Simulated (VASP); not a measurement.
# NaVS2 (R-3m) in VASP: single point with LDA

Aim: the single point of NaVS2 with LDA.

All numbers are computed with VASP 6.6.1; they aren't measurements. Logs are shortened: lines on timing, memory, paths and dates and some standing lists are left out, and cuts for length are marked.

**1. The cell of the first run**

It takes space group R-3m (No. 166, trigonal). The conventional cell has a = 3.669 Å, b = 3.669 Å, c = 19.763 Å, α = 90.00°, β = 90.00°, γ = 120.00°. Na (site symmetry -3m) has 6 S at 2.87 Å and 6 Na at 3.67 Å and 6 V at 3.92 Å within 4.0 Å. V (site symmetry -3m) has 6 S at 2.52 Å within 3.3 Å. S (site symmetry 3m) has 3 V at 2.52 Å and 3 Na at 2.87 Å within 3.3 Å.

**2. Single point, LDA, collinear spin, ferromagnetic start (19.20 Å³/atom)**

INCAR

```
SYSTEM = NaVS2
ALGO = Normal
EDIFF = 1E-7
ENCUT = 520
ISIF = 2
ISMEAR = -1
ISPIN = 2
LASPH = .True.
LCHARG = .False.
LMAXMIX = 4
LORBIT = 11
LREAL = .False.
LWAVE = .False.
MAGMOM = 0 2 0 0
NBANDS = 28
NELM = 150
PREC = Accurate
SIGMA = 0.03
```

KPOINTS

```
k-points
0
Gamma
  11 11 11
  0 0 0
```

POSCAR

```
NaVS2
1.0
    1.8345903816      1.0592012507      6.5877742164
   -1.8345903816      1.0592012507      6.5877742164
    0.0000000000     -2.1184025013      6.5877742164
Na V S
1 1 2
Direct
    0.5000000000      0.5000000000      0.5000000000
    0.0000000000      0.0000000000      0.0000000000
    0.2643788700      0.2643788700      0.2643788700
    0.7356211300      0.7356211300      0.7356211300
```

Potentials or basis: VASP PAW LDA potentials, release 64 (Na_pv, V_sv, S).

The run is started by

```sh
$ cat potpaw_LDA.64/Na_pv/POTCAR potpaw_LDA.64/V_sv/POTCAR potpaw_LDA.64/S/POTCAR > POTCAR
$ mpirun -np 1 vasp_std > vasp.out
```

OUTCAR:

```text
SYSTEM = NaVS2
   EDIFF = 1E-7
   ENCUT = 520
   ISIF = 2
   ISMEAR = -1
   ISPIN = 2
   LASPH = .True.
   LORBIT = 11
   LREAL = .False.
   NELM = 150
   PREC = Accurate

 ion  position               nearest neighbor table
   1  0.500  0.500  0.500-
   2  0.000  0.000  0.000-   4 2.52   3 2.52   4 2.52   4 2.52   3 2.52   3 2.52
   3  0.264  0.264  0.264-   2 2.52   2 2.52   2 2.52
   4  0.736  0.736  0.736-   2 2.52   2 2.52   2 2.52

  LATTYP: Found a trigonal (rhomboedric) cell.
 ALAT       =     6.9199998760
 COS(alpha) =     0.8594288989

  Lattice vectors:

 A1 = (   1.8345903816,   1.0592012507,   6.5877742164)
 A2 = (  -1.8345903816,   1.0592012507,   6.5877742164)
 A3 = (   0.0000000000,  -2.1184025013,   6.5877742164)

Analysis of symmetry for initial positions (statically):
=====================================================================
 Subroutine PRICEL returns:
 Original cell was already a primitive cell.

 Routine SETGRP: Setting up the symmetry group for a
 trigonal (rhombohedral) supercell.

 Subroutine GETGRP returns: Found 12 space group operations
 (whereof 12 operations were pure point group operations)
 out of a pool of 12 trial point group operations.

The static configuration has the point symmetry D_3d.

Analysis of symmetry for dynamics (positions and initial velocities):
=====================================================================
 Subroutine PRICEL returns:
 Original cell was already a primitive cell.

 Routine SETGRP: Setting up the symmetry group for a
 trigonal (rhombohedral) supercell.

 Subroutine GETGRP returns: Found 12 space group operations
 (whereof 12 operations were pure point group operations)
 out of a pool of 12 trial point group operations.

The dynamic configuration has the point symmetry D_3d.

Analysis of structural, dynamic, and magnetic symmetry:
=====================================================================
 Subroutine PRICEL returns:
 Original cell was already a primitive cell.

 Routine SETGRP: Setting up the symmetry group for a
 trigonal (rhombohedral) supercell.

 Subroutine GETGRP returns: Found 12 space group operations
 (whereof 12 operations were pure point group operations)
 out of a pool of 12 trial point group operations.

The overall configuration has the point symmetry D_3d.

 Subroutine INISYM returns: Found 12 space group operations
 (whereof 12 operations are pure point group operations),
 and found     1 'primitive' translations

----------------------------------------------------------------------------------------

                                     Primitive cell

  volume of cell :      76.8082

  direct lattice vectors                    reciprocal lattice vectors
     1.834590382  1.059201251  6.587774216     0.272540402  0.157351274  0.050598779
    -1.834590382  1.059201251  6.587774216    -0.272540402  0.157351274  0.050598779
     0.000000000 -2.118402501  6.587774216     0.000000000 -0.314702549  0.050598779

  length of vectors
     6.919999876  6.919999876  6.919999876     0.318744303  0.318744303  0.318744303

  position of ions in fractional coordinates (direct lattice)
     0.500000000  0.500000000  0.500000000
     0.000000000  0.000000000  0.000000000
     0.264378870  0.264378870  0.264378870
     0.735621130  0.735621130  0.735621130

  ion indices of the primitive-cell ions
   primitive index   ion index
                 1           1
                 2           2
                 3           3
                 4           4

----------------------------------------------------------------------------------------

 KPOINTS: k-points

Automatic generation of k-mesh.
 Grid dimensions read from file:
 generate k-points for:   11   11   11

 Generating k-lattice:

  Cartesian coordinates                     Fractional coordinates (reciprocal lattice)
     0.024776400  0.014304661  0.004599889     0.090909091  0.000000000 -0.000000000
    -0.024776400  0.014304661  0.004599889     0.000000000  0.090909091 -0.000000000
     0.000000000 -0.028609323  0.004599889    -0.000000000 -0.000000000  0.090909091

  Length of vectors
     0.028976755  0.028976755  0.028976755

  Shift w.r.t. Gamma in fractional coordinates (k-lattice)
     0.000000000  0.000000000  0.000000000

 Subroutine IBZKPT returns following result:
 ===========================================

 Found    146 irreducible k-points:

 Following reciprocal coordinates:
            Coordinates               Weight
  0.000000  0.000000  0.000000      1.000000
  0.090909 -0.000000  0.000000      6.000000
  0.181818 -0.000000 -0.000000      6.000000
  0.272727 -0.000000 -0.000000      6.000000
  0.363636 -0.000000  0.000000      6.000000
  0.454545 -0.000000 -0.000000      6.000000
[... 16 lines left out ...]
 -0.272727  0.181818 -0.000000     12.000000
 -0.181818  0.181818  0.000000      6.000000
 [... further k-points ...]
   k-points           NKPTS =    146   k-points in BZ     NKDIM =    146   number of bands    NBANDS=     28
   number of dos      NEDOS =    301   number of ions     NIONS =      4
   total plane-waves  NPLWV = 157464
   dimension x,y,z NGX =    54 NGY =   54 NGZ =   54
   dimension x,y,z NGXF=   108 NGYF=  108 NGZF=  108
   ions per type =               1   1   2
   NGX,Y,Z   is equivalent  to a cutoff of  12.97, 12.97, 12.97 a.u.
   NGXF,Y,Z  is equivalent  to a cutoff of  25.95, 25.95, 25.95 a.u.
 SYSTEM =  NaVS2
   PREC   = accura    normal or accurate (medium, high low for compatibility)
   ISTART =      0    job   : 0-new  1-cont  2-samecut
   ICHARG =      2    charge: 1-file 2-atom 10-const
   ISPIN  =      2    spin polarized calculation?
   LNONCOLLINEAR =      F non collinear calculations
   LSORBIT =      F    spin-orbit coupling
   LASPH  =      T    aspherical Exc in radial PAW
   ENCUT  =  520.0 eV  38.22 Ry    6.18 a.u.  12.87 12.87 12.87*2*pi/ulx,y,z
   NELM   =    150;   NELMIN=  2; NELMDL= -5     # of ELM steps
   EDIFF  = 0.1E-06   stopping-criterion for ELM
   LREAL  =      F    real-space projection
   EDIFFG = 0.1E-05   stopping-criterion for IOM
   NSW    =      0    number of steps for IOM
   IBRION =     -1    ionic relax: 0-MD 1-quasi-New 2-CG
   NFREE  =      0    steps in history (QN), initial steepest desc. (CG)
   ISIF   =      2    stress and relaxation
   ISYM   =      2    0-nonsym 1-usesym 2-fastsym
   POTIM  = 0.5000    time-step for ionic-motion
   TEBEG  =    0.0;   TEEND  =   0.0 temperature during run
   PSTRESS=    0.0 pullay stress
   NELECT =      32.0000    total number of electrons
   NUPDOWN=      -1.0000    fix difference up-down
   EMIN   =  10.00;   EMAX   =-10.00  energy-range for DOS
   EFERMI =   0.00;   METHOD = LEGACY
   ISMEAR =    -1;   SIGMA  =   0.03  broadening in eV -4-tet -1-fermi 0-gaus
   EFERMI_NEDOS =   21; number of points for ismear=-14 and -15
   IALGO  =     38    algorithm
   IMIX   =      4    mixing-type and parameters
     AMIX     =   0.40;   BMIX     =  1.00
     AMIX_MAG =   1.60;   BMIX_MAG =  1.00
  volume/ion in A,a.u.               =      19.20       129.58
  Fermi-wavevector in a.u.,A,eV,Ry     =   1.222707  2.310581 20.340870  1.495012
  Thomas-Fermi vector in A             =   2.357844
   LORBIT       =     11    0 simple, 1 ext, 2 COOP (PROOUT), +10 PAW based schemes
   GGA     = CA    functional components
   LHFCALC =     F    Hartree Fock is set to
   AEXX    =    0.0000 exact exchange contribution
   IVDW    =     0    specifies the selected vdW correction
   LEPSILON=     F    determine dielectric tensor
   LRPA    =     F    only Hartree local field effects (RPA)
 spin polarized calculation
  energy-cutoff  :      520.00
  volume of cell :       76.81
 maximum number of plane-waves:      2084
 NGX is ok and might be reduce to    54

 number of electron      32.0000006 magnetization       1.9999552

 Free energy of the ion-electron system (eV)
  ---------------------------------------------------
  ext. energy  EPLUGINS =         0.00000000
  ---------------------------------------------------
  free energy    TOTEN  =       -24.55668668 eV

  energy without entropy =      -24.53760249  energy(sigma->0) =      -24.54714458

 E-fermi :   4.5360     XC(G=0): -10.0055

 val. band max:        4.5347363785   @ k =  -0.1818   0.1818   0.0909
 cond. band min:       4.5369820169   @ k =  -0.2727   0.4545   0.2727
 fundamental gap:      0.0022456385
 Fermi energy:         4.5359848401

 spin component 1

 k-point     1 :       0.0000    0.0000    0.0000
  band No.  band energies     occupation
      1     -60.0674      1.00000
      2     -34.3352      1.00000
      3     -34.2802      1.00000
      4     -34.2802      1.00000
      5     -19.2659      1.00000
      6     -19.2596      1.00000
[... 20 lines left out ...]
     27      13.8934      0.00000
[... 691 lines left out ...]
      6     -19.2686      1.00000
[... 20 lines left out ...]
     27      12.7785      0.00000
     28      13.6442      0.00000

 [... further k-points ...]

 spin component 2

 k-point     1 :       0.0000    0.0000    0.0000
  band No.  band energies     occupation
      1     -58.3262      1.00000
      2     -32.6668      1.00000
      3     -32.5655      1.00000
      4     -32.5655      1.00000
      5     -19.2680      1.00000
      6     -19.2598      1.00000
[... 20 lines left out ...]
     27      14.1971      0.00000
[... 691 lines left out ...]
      6     -19.2689      1.00000
[... 20 lines left out ...]
     27      13.0558      0.00000
     28      13.8873      0.00000

 [... further k-points ...]

------------------------ aborting loop because EDIFF is reached ----------------------------------------

  FORCE on cell =-STRESS in cart. coord.  units (eV):
  Direction    XX          YY          ZZ          XY          YZ          ZX
  --------------------------------------------------------------------------------------
  -------------------------------------------------------------------------------------
  Total       -4.8103671     -4.8103671     -4.1068856      0.0000000     -0.0000000      0.0000000
  in kB     -100.3416518   -100.3416518    -85.6674087      0.0000000     -0.0000000      0.0000000
  external PRESSURE =     -95.4502374 kB  Pullay stress =       0.0000000 kB

 VOLUME and BASIS-vectors are now :
 -----------------------------------------------------------------------------
  energy-cutoff  :      520.00
  volume of cell :       76.81
      direct lattice vectors                 reciprocal lattice vectors
     1.834590382  1.059201251  6.587774216     0.272540402  0.157351274  0.050598779
    -1.834590382  1.059201251  6.587774216    -0.272540402  0.157351274  0.050598779
     0.000000000 -2.118402501  6.587774216     0.000000000 -0.314702549  0.050598779

 POSITION                                       TOTAL-FORCE (eV/Angst)
 -----------------------------------------------------------------------------------
      0.00000      0.00000      9.88166         0.000000     -0.000000      0.000000
      0.00000      0.00000      0.00000        -0.000000     -0.000000      0.000000
      0.00000      0.00000      5.22500        -0.000000      0.000000      0.833905
      0.00000      0.00000     14.53832        -0.000000     -0.000000     -0.833905
 -----------------------------------------------------------------------------------
    total drift:                                0.000000      0.000000     -0.000000

  FREE ENERGIE OF THE ION-ELECTRON SYSTEM (eV)
  ---------------------------------------------------
  free  energy   TOTEN  =       -24.5566866830 eV

  energy  without entropy=      -24.5376024868  energy(sigma->0) =      -24.54714458

 total charge

# of ion       s       p       d       tot
------------------------------------------
    1        0.055   5.982   0.000   6.036
    2        2.204   6.150   2.933  11.286
    3        1.324   2.392   0.000   3.716
    4        1.324   2.392   0.000   3.716
--------------------------------------------------
tot          4.907  16.916   2.933  24.756

 magnetization (x)

# of ion       s       p       d       tot
------------------------------------------
    1        0.001  -0.001   0.000   0.000
    2        0.021   0.013   1.827   1.861
    3       -0.002  -0.046   0.000  -0.049
    4       -0.002  -0.046   0.000  -0.049
--------------------------------------------------
tot          0.017  -0.081   1.827   1.764
```

Run time: 58 min. Hardware: 1 thread of Oxide Virtual Turin-like, shared host; peak memory 0.62 GiB.

What came out:

```yaml
Free_energy: -24.5567 eV
Pressure: -9.5 GPa
Largest_force: 0.834 eV/Å
Band_gap_on_the_k_mesh: zero (filled and empty bands overlap)
Net_moment: 2.00 μB per cell
Site_moments: Na +0.00; V +1.86; S -0.05 μB
Valence_electrons_inside_the_program's_atomic_spheres: Na 6.04; V 11.29; S 3.72
```

Forces in eV/Å, atoms in the order of the input:
```
Na   0.000  0.000  0.000
V    0.000  0.000  0.000
S    0.000  0.000  0.834
S    0.000  0.000 -0.834
```

Stress tensor (GPa, compression positive):
```
-10.03   0.00   0.00
  0.00 -10.03   0.00
  0.00   0.00  -8.57
```

Caveat: the cell stands under tension.
